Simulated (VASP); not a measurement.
# SnSe2 in VASP: single point with PBEsol+D4

Aim: the single point of SnSe2 with PBEsol+D4.

Everything below comes from runs of VASP 6.6.1. Logs are shortened: lines on timing, memory, paths and dates and some standing lists are left out, and cuts for length are marked.

## (1) The cell of the first run

The cell holds a sheet with vacuum, 3 atoms: a = 3.777 Å, b = 3.777 Å, c = 30.160 Å, α = 90.00°, β = 90.00°, γ = 120.00°.

## (2) Single point, PBEsol+D4

INCAR

```
SYSTEM = SnSe2
PREC     = Accurate       ! precision mode
ENCUT    = 400            ! plane-wave cutoff, eV
EDIFF    = 1E-6           ! SCF threshold, eV
ISMEAR   = 0              ! smearing method
SIGMA    = 0.03           ! smearing width, eV
LREAL    = .False.        ! projectors in reciprocal space
LASPH    = .True.         ! aspherical terms in the spheres
NELM     = 120            ! most SCF steps
ALGO     = Normal         ! electronic algorithm
ISIF     = 2              ! what is computed and relaxed
LWAVE    = .False.        ! write WAVECAR
LCHARG   = .False.        ! write CHGCAR
LDIPOL   = .True.       
IDIPOL   = 3            
DIPOL    = 0.5 0.5 0.285
GGA      = PS             ! functional
IVDW     = 13             ! dispersion correction
NBANDS   = 20             ! bands
GGA_COMPAT= .False.      
NELMDL   = -8
```

KPOINTS

```
Automatic mesh
0
Gamma
  12 12 1
  0 0 0
```

POSCAR

```
SnSe2
1.0
    3.7772749774      0.0000000000      0.0000000000
   -1.8886374887      3.2712160875      0.0000000000
    0.0000000000      0.0000000000     30.1599999976
Se Sn
2 1
Direct
    0.3333333333      0.6666666667      0.2320444159
    0.6666666667      0.3333333333      0.3375842314
    0.0000000000      0.0000000000      0.2848143236
```

Potentials or basis: VASP PAW PBE potentials, release 64 (Se, Sn_d).

On the command line:

```sh
cat potpaw_PBE.64/Se/POTCAR potpaw_PBE.64/Sn_d/POTCAR > POTCAR
mpirun -np 1 vasp_std > vasp.out
```

OUTCAR:

```text
SYSTEM = SnSe2
   PREC = Accurate
   ENCUT = 400
   EDIFF = 1E-6
   ISMEAR = 0
   LREAL = .False.
   LASPH = .True.
   NELM = 120
   ISIF = 2
   GGA = PS
   IVDW = 13
   NELMDL = -8

 ion  position               nearest neighbor table
   1  0.333  0.667  0.232-   3 2.70   3 2.70   3 2.70
   2  0.667  0.333  0.338-   3 2.70   3 2.70   3 2.70
   3  0.000  0.000  0.285-   1 2.70   1 2.70   1 2.70   2 2.70   2 2.70   2 2.70

  LATTYP: Found a hexagonal cell.
 ALAT       =     3.7772749774
 C/A-ratio  =     7.9845921142

  Lattice vectors:

 A1 = (   3.7772749774,   0.0000000000,   0.0000000000)
 A2 = (  -1.8886374887,   3.2712160875,   0.0000000000)
 A3 = (   0.0000000000,   0.0000000000,  30.1599999976)

Analysis of symmetry for initial positions (statically):
=====================================================================
 Subroutine PRICEL returns:
 Original cell was already a primitive cell.

 Routine SETGRP: Setting up the symmetry group for a
 hexagonal supercell.

 Subroutine GETGRP returns: Found 12 space group operations
 (whereof  6 operations were pure point group operations)
 out of a pool of 24 trial point group operations.

The static configuration has the point symmetry C_3v.
 The point group associated with its full space group is D_3d.

Analysis of symmetry for dynamics (positions and initial velocities):
=====================================================================
 Subroutine PRICEL returns:
 Original cell was already a primitive cell.

 Routine SETGRP: Setting up the symmetry group for a
 hexagonal supercell.

 Subroutine GETGRP returns: Found 12 space group operations
 (whereof  6 operations were pure point group operations)
 out of a pool of 24 trial point group operations.

The dynamic configuration has the point symmetry C_3v.
 The point group associated with its full space group is D_3d.

 Subroutine INISYM returns: Found 12 space group operations
 (whereof  6 operations are pure point group operations),
 and found     1 'primitive' translations

----------------------------------------------------------------------------------------

                                     Primitive cell

  volume of cell :     372.6655

  direct lattice vectors                    reciprocal lattice vectors
     3.777274977  0.000000000  0.000000000     0.264741118  0.152848356  0.000000000
    -1.888637489  3.271216088  0.000000000     0.000000000  0.305696711  0.000000000
     0.000000000  0.000000000 30.159999998     0.000000000  0.000000000  0.033156499

  length of vectors
     3.777274977  3.777274977 30.159999998     0.305696711  0.305696711  0.033156499

  position of ions in fractional coordinates (direct lattice)
     0.333333333  0.666666667  0.232044416
     0.666666667  0.333333333  0.337584231
     0.000000000  0.000000000  0.284814324

  ion indices of the primitive-cell ions
   primitive index   ion index
                 1           1
                 2           2
                 3           3

----------------------------------------------------------------------------------------

 KPOINTS: Automatic mesh

Automatic generation of k-mesh.
 Grid dimensions read from file:
 generate k-points for:   12   12    1

 Generating k-lattice:

  Cartesian coordinates                     Fractional coordinates (reciprocal lattice)
     0.022061760  0.012737363  0.000000000     0.083333333  0.000000000  0.000000000
     0.000000000  0.025474726  0.000000000     0.000000000  0.083333333  0.000000000
     0.000000000  0.000000000  0.033156499     0.000000000  0.000000000  1.000000000

  Length of vectors
     0.025474726  0.025474726  0.033156499

  Shift w.r.t. Gamma in fractional coordinates (k-lattice)
     0.000000000  0.000000000  0.000000000

 Subroutine IBZKPT returns following result:
 ===========================================

 Found     19 irreducible k-points:

 Following reciprocal coordinates:
            Coordinates               Weight
  0.000000  0.000000  0.000000      1.000000
  0.083333  0.000000  0.000000      6.000000
  0.166667  0.000000  0.000000      6.000000
  0.250000  0.000000  0.000000      6.000000
  0.333333  0.000000  0.000000      6.000000
  0.416667 -0.000000  0.000000      6.000000
[... 11 lines left out ...]
  0.333333  0.250000  0.000000     12.000000
  0.333333  0.333333  0.000000      2.000000
   k-points           NKPTS =     19   k-points in BZ     NKDIM =     19   number of bands    NBANDS=     20
   number of dos      NEDOS =    301   number of ions     NIONS =      3
   total plane-waves  NPLWV = 156800
   dimension x,y,z NGX =    28 NGY =   28 NGZ =  200
   dimension x,y,z NGXF=    56 NGYF=   56 NGZF=  400
   ions per type =               2   1
   NGX,Y,Z   is equivalent  to a cutoff of  12.32, 12.32, 11.02 a.u.
   NGXF,Y,Z  is equivalent  to a cutoff of  24.65, 24.65, 22.05 a.u.
 SYSTEM =  SnSe2
   PREC   = accura    normal or accurate (medium, high low for compatibility)
   ISTART =      0    job   : 0-new  1-cont  2-samecut
   ICHARG =      2    charge: 1-file 2-atom 10-const
   ISPIN  =      1    spin polarized calculation?
   LNONCOLLINEAR =      F non collinear calculations
   LSORBIT =      F    spin-orbit coupling
   LASPH  =      T    aspherical Exc in radial PAW
   ENCUT  =  400.0 eV  29.40 Ry    5.42 a.u.   6.16  6.16 49.18*2*pi/ulx,y,z
   NELM   =    120;   NELMIN=  2; NELMDL= -8     # of ELM steps
   EDIFF  = 0.1E-05   stopping-criterion for ELM
   LREAL  =      F    real-space projection
   EDIFFG = 0.1E-04   stopping-criterion for IOM
   NSW    =      0    number of steps for IOM
   IBRION =     -1    ionic relax: 0-MD 1-quasi-New 2-CG
   NFREE  =      0    steps in history (QN), initial steepest desc. (CG)
   ISIF   =      2    stress and relaxation
   ISYM   =      2    0-nonsym 1-usesym 2-fastsym
   POTIM  = 0.5000    time-step for ionic-motion
   TEBEG  =    0.0;   TEEND  =   0.0 temperature during run
   PSTRESS=    0.0 pullay stress
   NELECT =      26.0000    total number of electrons
   NUPDOWN=      -1.0000    fix difference up-down
   EMIN   =  10.00;   EMAX   =-10.00  energy-range for DOS
   EFERMI =   0.00;   METHOD = LEGACY
   ISMEAR =     0;   SIGMA  =   0.03  broadening in eV -4-tet -1-fermi 0-gaus
   EFERMI_NEDOS =   21; number of points for ismear=-14 and -15
   IALGO  =     38    algorithm
   IMIX   =      4    mixing-type and parameters
     AMIX     =   0.40;   BMIX     =  1.00
     AMIX_MAG =   1.60;   BMIX_MAG =  1.00
  volume/ion in A,a.u.               =     124.22       838.29
  Fermi-wavevector in a.u.,A,eV,Ry     =   0.673948  1.273577  6.179842  0.454206
  Thomas-Fermi vector in A             =   1.750520
   LORBIT       =      0    0 simple, 1 ext, 2 COOP (PROOUT), +10 PAW based schemes
   GGA     = PS    functional components
   LHFCALC =     F    Hartree Fock is set to
   AEXX    =    0.0000 exact exchange contribution
   IVDW    =    13    specifies the selected vdW correction
   LEPSILON=     F    determine dielectric tensor
   LRPA    =     F    only Hartree local field effects (RPA)
 non-spin polarized calculation
 Gauss-broadening in eV      SIGMA  =   0.03
  energy-cutoff  :      400.00
  volume of cell :      372.67
 maximum number of plane-waves:      6828
 NGX is ok and might be reduce to    28

 dipolmoment           0.000000      0.000000     -0.000011 electrons x Angstroem

 number of electron      25.9999994 magnetization

 dipolmoment           0.000000      0.000000      0.000007 electrons x Angstroem

 Free energy of the ion-electron system (eV)
  ---------------------------------------------------
  ext. energy  EPLUGINS =         0.00000000
  ---------------------------------------------------
  free energy    TOTEN  =       -12.92185623 eV

  energy without entropy =      -12.92185623  energy(sigma->0) =      -12.92185623

 E-fermi :  -3.7147     XC(G=0):  -2.3259

 val. band max:       -3.8685005405   @ k =   0.0833   0.0000   0.0000
 cond. band min:      -3.1408580563   @ k =   0.5000   0.0000   0.0000
 fundamental gap:      0.7276424842
 Fermi energy:        -3.7147281027

 k-point     1 :       0.0000    0.0000    0.0000
  band No.  band energies     occupation
      1     -24.9773      2.00000
      2     -24.9773      2.00000
      3     -24.9324      2.00000
      4     -24.9203      2.00000
      5     -24.9203      2.00000
      6     -17.6427      2.00000
[... 12 lines left out ...]
     19       1.7582      0.00000
     20       2.1399      0.00000

 k-point     2 :       0.0833    0.0000    0.0000
  band No.  band energies     occupation
      1     -24.9803      2.00000
      2     -24.9742      2.00000
      3     -24.9303      2.00000
      4     -24.9225      2.00000
      5     -24.9202      2.00000
      6     -17.5722      2.00000
[... 12 lines left out ...]
     19       1.9144      0.00000
     20       2.2542      0.00000

 k-point     3 :       0.1667    0.0000    0.0000
  band No.  band energies     occupation
      1     -24.9894      2.00000
      2     -24.9663      2.00000
      3     -24.9295      2.00000
      4     -24.9227      2.00000
      5     -24.9194      2.00000
      6     -17.3652      2.00000
[... 12 lines left out ...]
     19       2.3074      0.00000
     20       2.5758      0.00000

 k-point     4 :       0.2500    0.0000    0.0000
  band No.  band energies     occupation
      1     -25.0034      2.00000
      2     -24.9575      2.00000
      3     -24.9363      2.00000
      4     -24.9161      2.00000
      5     -24.9134      2.00000
      6     -17.0387      2.00000
[... 314 lines left out ...]
 k-point    18 :       0.3333    0.2500    0.0000
  band No.  band energies     occupation
      1     -25.0071      2.00000
      2     -24.9766      2.00000
      3     -24.9316      2.00000
      4     -24.9151      2.00000
      5     -24.8960      2.00000
      6     -15.8015      2.00000
[... 12 lines left out ...]
     19       4.6340      0.00000
     20       4.7540      0.00000

 k-point    19 :       0.3333    0.3333    0.0000
  band No.  band energies     occupation
      1     -24.9923      2.00000
      2     -24.9923      2.00000
      3     -24.9224      2.00000
      4     -24.9224      2.00000
      5     -24.8971      2.00000
      6     -15.6028      2.00000
[... 12 lines left out ...]
     19       4.8693      0.00000
     20       4.8694      0.00000

------------------------ aborting loop because EDIFF is reached ----------------------------------------

 vacuum level on the upper side and lower side of the slab       (xc-potential included)        -0.005        -0.005

  DFT-D4 for vdW energy calculation

  Edisp (eV):   -0.44533

  FORCE on cell =-STRESS in cart. coord.  units (eV):
  Direction    XX          YY          ZZ          XY          YZ          ZX
  --------------------------------------------------------------------------------------
  -------------------------------------------------------------------------------------
  Total       0.03950     0.03950     0.04542     0.00000     0.00000     0.00000
  in kB       0.16981     0.16981     0.19525     0.00000     0.00000     0.00000
  external pressure =        0.18 kB  Pullay stress =        0.00 kB

 VOLUME and BASIS-vectors are now :
 -----------------------------------------------------------------------------
  energy-cutoff  :      400.00
  volume of cell :      372.67
      direct lattice vectors                 reciprocal lattice vectors
     3.777274977  0.000000000  0.000000000     0.264741118  0.152848356  0.000000000
    -1.888637489  3.271216088  0.000000000     0.000000000  0.305696711  0.000000000
     0.000000000  0.000000000 30.159999998     0.000000000  0.000000000  0.033156499

 POSITION                                       TOTAL-FORCE (eV/Angst)
 -----------------------------------------------------------------------------------
     -0.00000      2.18081      6.99846         0.000000     -0.000000     -0.021594
      1.88864      1.09041     10.18154        -0.000000      0.000000      0.021594
      0.00000      0.00000      8.59000        -0.000000      0.000000      0.000000
 -----------------------------------------------------------------------------------
    total drift:                               -0.000000      0.000000      0.000207

  FREE ENERGIE OF THE ION-ELECTRON SYSTEM (eV)
  ---------------------------------------------------
  free  energy   TOTEN  =       -13.3671870489 eV

  energy  without entropy=      -13.3671870489  energy(sigma->0) =      -13.36718705

 vacuum level on the upper side and lower side of the slab         2.058         2.058
```

Wall time 3.3 min (1 thread of Intel Xeon (Emerald Rapids), shared host); peak memory 0.41 GiB.

Results:

| Quantity | Value |
| --- | --- |
| Free energy | -13.3672 eV |
| Largest force | 0.022 eV/Å |
| Band gap on the k mesh | 0.73 eV (least direct gap 1.10 eV) |
| Dispersion energy per atom | -0.148 eV |

Forces on the atoms (eV/Å):
```
Se   0.000  0.000 -0.022
Se   0.000  0.000  0.022
Sn   0.000  0.000  0.000
```

Caveat: semilocal functionals underestimate gaps, and a narrow one can read as zero; the PAW data sets were made with another functional, which shifts forces and pressure a little; spin-orbit coupling is left out, which moves the levels of the heavy elements.
